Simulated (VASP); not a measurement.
# Ni (Fm-3m) in VASP: further runs

Runs on Ni. Level: LDA. Tasks: single point, relaxation of cell and atoms.

Program: VASP 6.6.1. These are calculated values, not measurements. Logs are shortened: lines on timing, memory, paths and dates and some standing lists are left out, and cuts for length are marked.

### Step 1. The cell of the first run

It takes space group Fm-3m (No. 225, cubic). The conventional cell has a = 3.425 Å, b = 3.425 Å, c = 3.425 Å, α = 90.00°, β = 90.00°, γ = 90.00°. Within 3.2 Å of Ni (site symmetry m-3m) lie 12 Ni at 2.42 Å.

### Step 2. Single point, LDA, collinear spin, ferromagnetic start

INCAR

```
SYSTEM = Ni
  PREC = Accurate
  ENCUT = 520
  EDIFF = 1E-6
  ISMEAR = -1
  SIGMA = 0.1
  LREAL = .FALSE.
  LASPH = .TRUE.
  NELM = 150
  ALGO = Normal
  ISIF = 2
  LWAVE = .FALSE.
  LCHARG = .FALSE.
  ISPIN = 2
  MAGMOM = 1 1
  LORBIT = 11
  LMAXMIX = 4
  NBANDS = 21
```

KPOINTS

```
Automatic mesh
0
G
  15 11 15
  0 0 0
```

POSCAR

```
Ni
1.0
   -1.7124962486      1.7124962486      0.0000000000
    0.0000000000      0.0000000000      3.4249924972
    1.7124962486      1.7124962486      0.0000000000
Ni
2
Direct
    0.0000000000      0.0000000000      0.0000000000
    0.5000000000      0.5000000000      0.5000000000
```

Potentials or basis: VASP PAW LDA potentials, release 64 (Ni).

The run is started by

```console
$ cat potpaw_LDA.64/Ni/POTCAR > POTCAR
$ mpirun -np 1 vasp_std > vasp.out
```

OUTCAR:

```text
SYSTEM = Ni
   PREC = Accurate
   ENCUT = 520
   EDIFF = 1E-6
   ISMEAR = -1
   LREAL = .FALSE.
   LASPH = .TRUE.
   NELM = 150
   ISIF = 2
   ISPIN = 2
   LORBIT = 11

 ion  position               nearest neighbor table
   1  0.000  0.000  0.000-   2 2.42   2 2.42   2 2.42   2 2.42   2 2.42   2 2.42   2 2.42   2 2.42

   2  0.500  0.500  0.500-   1 2.42   1 2.42   1 2.42   1 2.42   1 2.42   1 2.42   1 2.42   1 2.42

  LATTYP: Found a simple tetragonal cell.
 ALAT       =     2.4218354203
 C/A-ratio  =     1.4142135624

  Lattice vectors:

 A1 = (   1.7124962486,  -1.7124962486,   0.0000000000)
 A2 = (   1.7124962486,   1.7124962486,   0.0000000000)
 A3 = (   0.0000000000,   0.0000000000,   3.4249924972)

Analysis of symmetry for initial positions (statically):
=====================================================================
 Subroutine PRICEL returns following result:

  LATTYP: Found a face centered cubic cell.
 ALAT       =     3.4249924972

  Lattice vectors:

 A1 = (   1.7124962486,   0.0000000000,   1.7124962486)
 A2 = (   1.7124962486,   1.7124962486,   0.0000000000)
 A3 = (   0.0000000000,   1.7124962486,   1.7124962486)

   2 primitive cells build up your supercell.

 Routine SETGRP: Setting up the symmetry group for a
 simple tetragonal supercell.

 Subroutine GETGRP returns: Found 16 space group operations
 (whereof 16 operations were pure point group operations)
 out of a pool of 16 trial point group operations.

The static configuration has the point symmetry D_4h.

Analysis of symmetry for dynamics (positions and initial velocities):
=====================================================================
 Subroutine PRICEL returns following result:

  LATTYP: Found a face centered cubic cell.
 ALAT       =     3.4249924972

  Lattice vectors:

 A1 = (   1.7124962486,   0.0000000000,   1.7124962486)
 A2 = (   1.7124962486,   1.7124962486,   0.0000000000)
 A3 = (   0.0000000000,   1.7124962486,   1.7124962486)

   2 primitive cells build up your supercell.

 Routine SETGRP: Setting up the symmetry group for a
 simple tetragonal supercell.

 Subroutine GETGRP returns: Found 16 space group operations
 (whereof 16 operations were pure point group operations)
 out of a pool of 16 trial point group operations.

The dynamic configuration has the point symmetry D_4h.

Analysis of structural, dynamic, and magnetic symmetry:
=====================================================================
 Subroutine PRICEL returns following result:

  LATTYP: Found a face centered cubic cell.
 ALAT       =     3.4249924972

  Lattice vectors:

 A1 = (   1.7124962486,   0.0000000000,   1.7124962486)
 A2 = (   1.7124962486,   1.7124962486,   0.0000000000)
 A3 = (   0.0000000000,   1.7124962486,   1.7124962486)

   2 primitive cells build up your supercell.

 Routine SETGRP: Setting up the symmetry group for a
 simple tetragonal supercell.

 Subroutine GETGRP returns: Found 16 space group operations
 (whereof 16 operations were pure point group operations)
 out of a pool of 16 trial point group operations.

The overall configuration has the point symmetry D_4h.

 Subroutine INISYM returns: Found 16 space group operations
 (whereof 16 operations are pure point group operations),
 and found     2 'primitive' translations

----------------------------------------------------------------------------------------

                                     Primitive cell

  volume of cell :      10.0443

  direct lattice vectors                    reciprocal lattice vectors
     1.712496249  0.000000000  1.712496249     0.291971443 -0.291971443  0.291971443
     1.712496249  1.712496249  0.000000000     0.291971443  0.291971443 -0.291971443
     0.000000000  1.712496249  1.712496249    -0.291971443  0.291971443  0.291971443

  length of vectors
     2.421835420  2.421835420  2.421835420     0.505709373  0.505709373  0.505709373

  position of ions in fractional coordinates (direct lattice)
     0.000000000  0.000000000  0.000000000

  ion indices of the primitive-cell ions
   primitive index   ion index
                 1           1

----------------------------------------------------------------------------------------

 KPOINTS: Automatic mesh

Automatic generation of k-mesh.
 Grid dimensions read from file:
 generate k-points for:   15   11   15

 Generating k-lattice:

  Cartesian coordinates                     Fractional coordinates (reciprocal lattice)
    -0.019464763  0.019464763  0.000000000     0.066666667  0.000000000  0.000000000
     0.000000000  0.000000000  0.026542858     0.000000000  0.090909091  0.000000000
     0.019464763  0.019464763  0.000000000     0.000000000  0.000000000  0.066666667

  Length of vectors
     0.027527332  0.026542858  0.027527332

  Shift w.r.t. Gamma in fractional coordinates (k-lattice)
     0.000000000  0.000000000  0.000000000

 Subroutine IBZKPT returns following result:
 ===========================================

 Found    216 irreducible k-points:

 Following reciprocal coordinates:
            Coordinates               Weight
  0.000000  0.000000  0.000000      1.000000
  0.066667  0.000000  0.000000      4.000000
  0.133333  0.000000  0.000000      4.000000
  0.200000  0.000000  0.000000      4.000000
  0.266667  0.000000  0.000000      4.000000
  0.333333  0.000000  0.000000      4.000000
[... 16 lines left out ...]
  0.400000  0.181818  0.000000      8.000000
  0.466667  0.181818  0.000000      8.000000
 [... further k-points ...]
   k-points           NKPTS =    216   k-points in BZ     NKDIM =    216   number of bands    NBANDS=     21
   number of dos      NEDOS =    301   number of ions     NIONS =      2
   total plane-waves  NPLWV =   9072
   dimension x,y,z NGX =    18 NGY =   28 NGZ =   18
   dimension x,y,z NGXF=    36 NGYF=   56 NGZF=   36
   ions per type =               2
   NGX,Y,Z   is equivalent  to a cutoff of  12.36, 13.59, 12.36 a.u.
   NGXF,Y,Z  is equivalent  to a cutoff of  24.71, 27.18, 24.71 a.u.
 SYSTEM =  Ni
   PREC   = accura    normal or accurate (medium, high low for compatibility)
   ISTART =      0    job   : 0-new  1-cont  2-samecut
   ICHARG =      2    charge: 1-file 2-atom 10-const
   ISPIN  =      2    spin polarized calculation?
   LNONCOLLINEAR =      F non collinear calculations
   LSORBIT =      F    spin-orbit coupling
   LASPH  =      T    aspherical Exc in radial PAW
   ENCUT  =  520.0 eV  38.22 Ry    6.18 a.u.   4.50  6.37  4.50*2*pi/ulx,y,z
   NELM   =    150;   NELMIN=  2; NELMDL= -5     # of ELM steps
   EDIFF  = 0.1E-05   stopping-criterion for ELM
   LREAL  =      F    real-space projection
   EDIFFG = 0.1E-04   stopping-criterion for IOM
   NSW    =      0    number of steps for IOM
   IBRION =     -1    ionic relax: 0-MD 1-quasi-New 2-CG
   NFREE  =      0    steps in history (QN), initial steepest desc. (CG)
   ISIF   =      2    stress and relaxation
   ISYM   =      2    0-nonsym 1-usesym 2-fastsym
   POTIM  = 0.5000    time-step for ionic-motion
   TEBEG  =    0.0;   TEEND  =   0.0 temperature during run
   PSTRESS=    0.0 pullay stress
   NELECT =      20.0000    total number of electrons
   NUPDOWN=      -1.0000    fix difference up-down
   EMIN   =  10.00;   EMAX   =-10.00  energy-range for DOS
   EFERMI =   0.00;   METHOD = LEGACY
   ISMEAR =    -1;   SIGMA  =   0.10  broadening in eV -4-tet -1-fermi 0-gaus
   EFERMI_NEDOS =   21; number of points for ismear=-14 and -15
   IALGO  =     38    algorithm
   IMIX   =      4    mixing-type and parameters
     AMIX     =   0.40;   BMIX     =  1.00
     AMIX_MAG =   1.60;   BMIX_MAG =  1.00
  volume/ion in A,a.u.               =      10.04        67.78
  Fermi-wavevector in a.u.,A,eV,Ry     =   1.634689  3.089115 36.357609  2.672209
  Thomas-Fermi vector in A             =   2.726287
   LORBIT       =     11    0 simple, 1 ext, 2 COOP (PROOUT), +10 PAW based schemes
   GGA     = CA    functional components
   LHFCALC =     F    Hartree Fock is set to
   AEXX    =    0.0000 exact exchange contribution
   IVDW    =     0    specifies the selected vdW correction
   LEPSILON=     F    determine dielectric tensor
   LRPA    =     F    only Hartree local field effects (RPA)
 spin polarized calculation
  energy-cutoff  :      520.00
  volume of cell :       20.09
 maximum number of plane-waves:       564
 NGX is ok and might be reduce to    18

 number of electron      19.9999988 magnetization       1.1010409

 Free energy of the ion-electron system (eV)
  ---------------------------------------------------
  ext. energy  EPLUGINS =         0.00000000
  ---------------------------------------------------
  free energy    TOTEN  =       -13.21376089 eV

  energy without entropy =      -13.10368172  energy(sigma->0) =      -13.15872131

 E-fermi :  10.1964     XC(G=0): -14.0925

 val. band max:       10.1924318524   @ k =   0.2000   0.2727   0.2000
 cond. band min:      10.1990013735   @ k =   0.2667   0.2727   0.1333
 fundamental gap:      0.0065695211
 Fermi energy:        10.1964301639

 spin component 1

 k-point     1 :       0.0000    0.0000    0.0000
  band No.  band energies     occupation
      1       0.6641      1.00000
      2       5.1133      1.00000
      3       5.6666      1.00000
      4       7.6824      1.00000
      5       7.6832      1.00000
      6       7.6832      1.00000
[... 550 lines left out ...]
      5       7.5099      1.00000
      6       7.5712      1.00000
[... 13 lines left out ...]
     20      35.7276      0.00000
     21      42.2319      0.00000

 [... further k-points ...]

 spin component 2

 k-point     1 :       0.0000    0.0000    0.0000
  band No.  band energies     occupation
      1       0.7079      1.00000
      2       5.4390      1.00000
      3       6.1313      1.00000
      4       8.2418      1.00000
      5       8.2418      1.00000
      6       8.2430      1.00000
[... 550 lines left out ...]
      5       8.0000      1.00000
      6       8.0112      1.00000
[... 13 lines left out ...]
     20      35.8534      0.00000
     21      42.3480      0.00000

 [... further k-points ...]
[... 5 lines left out ...]
  --------------------------------------------------------------------------------------
  -------------------------------------------------------------------------------------
  Total       -0.0148495     -0.0148495     -0.0213410      0.0000000      0.0000000      0.0000000
  in kB       -1.1843325     -1.1843325     -1.7020671      0.0000000      0.0000000      0.0000000
  external PRESSURE =      -1.3569107 kB  Pullay stress =       0.0000000 kB

 VOLUME and BASIS-vectors are now :
 -----------------------------------------------------------------------------
  energy-cutoff  :      520.00
  volume of cell :       20.09
      direct lattice vectors                 reciprocal lattice vectors
    -1.712496249  1.712496249  0.000000000    -0.291971443  0.291971443  0.000000000
     0.000000000  0.000000000  3.424992497     0.000000000  0.000000000  0.291971443
     1.712496249  1.712496249  0.000000000     0.291971443  0.291971443  0.000000000

 POSITION                                       TOTAL-FORCE (eV/Angst)
 -----------------------------------------------------------------------------------
      0.00000      0.00000      0.00000        -0.000000      0.000000     -0.000000
      0.00000      1.71250      1.71250         0.000000     -0.000000      0.000000
 -----------------------------------------------------------------------------------
    total drift:                               -0.000000      0.000000     -0.000000

  FREE ENERGIE OF THE ION-ELECTRON SYSTEM (eV)
  ---------------------------------------------------
  free  energy   TOTEN  =       -13.2137608915 eV

  energy  without entropy=      -13.1036817187  energy(sigma->0) =      -13.15872131

 total charge

# of ion       s       p       d       tot
------------------------------------------
    1        0.535   0.571   8.368   9.473
    2        0.535   0.571   8.368   9.473
--------------------------------------------------
tot          1.069   1.141  16.736  18.947

 magnetization (x)

# of ion       s       p       d       tot
------------------------------------------
    1       -0.005  -0.017   0.573   0.550
    2       -0.005  -0.017   0.573   0.550
--------------------------------------------------
tot         -0.009  -0.035   1.145   1.101
```

Wall time 71 s (1 thread of Intel Xeon 6975P-C (Granite Rapids), shared host); peak memory 0.22 GiB.

What came out:

* Free energy: -13.2138 eV
* Pressure: -0.1 GPa
* Net moment: 1.10 μB per cell
* Site moments: Ni +0.55 μB
* Valence electrons inside the program's atomic spheres: Ni 9.47

Levels at points of the mesh, in eV from the Fermi level:
Spin up:
```csv
k point,band 8,band 9,band 10,band 11,band 12,band 13,band 14,band 15
"(0.00, 0.00, 0.00)",-1.23,-0.42,-0.26,-0.26,2.52,10.05,15.55,15.55
```
Spin down:
| k point | band 6 | band 7 | band 8 | band 9 | band 10 | band 11 | band 12 | band 13 | band 14 | band 15 |
| --- | --- | --- | --- | --- | --- | --- | --- | --- | --- | --- |
| (0.00, 0.00, 0.00) | -1.95 | -0.71 | -0.70 | 0.13 | 0.38 | 0.38 | 2.58 | 10.31 | 15.62 | 15.62 |

### Step 3. Relaxation of cell and atoms, LDA, collinear spin, ferromagnetic start

INCAR

```
SYSTEM = Ni
  PREC = Accurate
  ENCUT = 600
  EDIFF = 1E-7
  ISMEAR = -1
  SIGMA = 0.1
  LREAL = .False.
  LASPH = .True.
  NELM = 150
  ALGO = Normal
  ISIF = 3
  LWAVE = .False.
  LCHARG = .False.
  ISPIN = 2
  MAGMOM = 1
  LORBIT = 11
  LMAXMIX = 4
  GGA = CA
  IBRION = 2
  NSW = 60
  EDIFFG = -0.005
```

KPOINTS

```
Automatic mesh
0
Gamma
  21 21 21
  0 0 0
```

POSCAR

```
Ni
1.0
    0.0000000000      1.7619589070      1.7619589070
    1.7619589070      0.0000000000      1.7619589070
    1.7619589070      1.7619589070      0.0000000000
Ni
1
Direct
    0.0000000000      0.0000000000      0.0000000000
```

Potentials or basis: VASP PAW LDA potentials, release 64 (Ni).

The run is started by

```console
$ cat potpaw_LDA.64/Ni/POTCAR > POTCAR
$ mpirun -np 1 vasp_std > vasp.out
```

Wall time 1.9 min (1 thread of Intel Xeon 6975P-C (Granite Rapids), shared host); peak memory 0.19 GiB.

The run converged. Its results:

```
Free energy                                           : -6.6078 eV
Relaxed volume                                        : 10.03 Å³/atom
Relaxed cell                                          : a = 2.421 Å, b = 2.421 Å, c = 2.421 Å, α = 60.00°, β = 60.00°, γ = 60.00°
Space group after relaxing (to 0.1 Å)                 : Fm-3m (No. 225)
Energy gained by relaxing                             : 54.1 meV/atom
Ionic steps                                           : 4
Pressure after relaxing                               : 0.0 GPa
Net moment                                            : 0.55 μB per cell
Site moments                                          : Ni +0.55 μB
Valence electrons inside the program's atomic spheres : Ni 9.48
```

The path:
| step | energy change (eV) | largest force (eV/Å) | pressure (GPa) | volume (Å³) |
| --- | --- | --- | --- | --- |
| 1 | 0.0000 | 0.0000 | -17.55 | 10.94 |
| 2 | 0.0190 | 0.0000 | 29.09 | 9.15 |
| 3 | -0.0541 | 0.0000 | -0.39 | 10.05 |
| 4 | -0.0541 | 0.0000 | 0.05 | 10.03 |

Final structure:
```
CELL_PARAMETERS angstrom
0.00000 1.71179 1.71179
1.71179 0.00000 1.71179
1.71179 1.71179 0.00000
ATOMIC_POSITIONS crystal
Ni 0.00000 0.00000 0.00000
```

Levels at points of the mesh, in eV from the Fermi level:
Spin up:
| k point | band 2 | band 3 | band 4 | band 5 | band 6 | band 7 | band 8 | band 9 |
| --- | --- | --- | --- | --- | --- | --- | --- | --- |
| (0.00, 0.00, 0.00) | -2.51 | -2.51 | -2.51 | -1.23 | -1.23 | 24.48 | 28.88 | 28.88 |
Spin down:
```tsv
k point	band 3	band 4	band 5	band 6	band 7	band 8
(0.00, 0.00, 0.00)	-1.96	-1.96	-0.71	-0.71	24.47	28.93
```
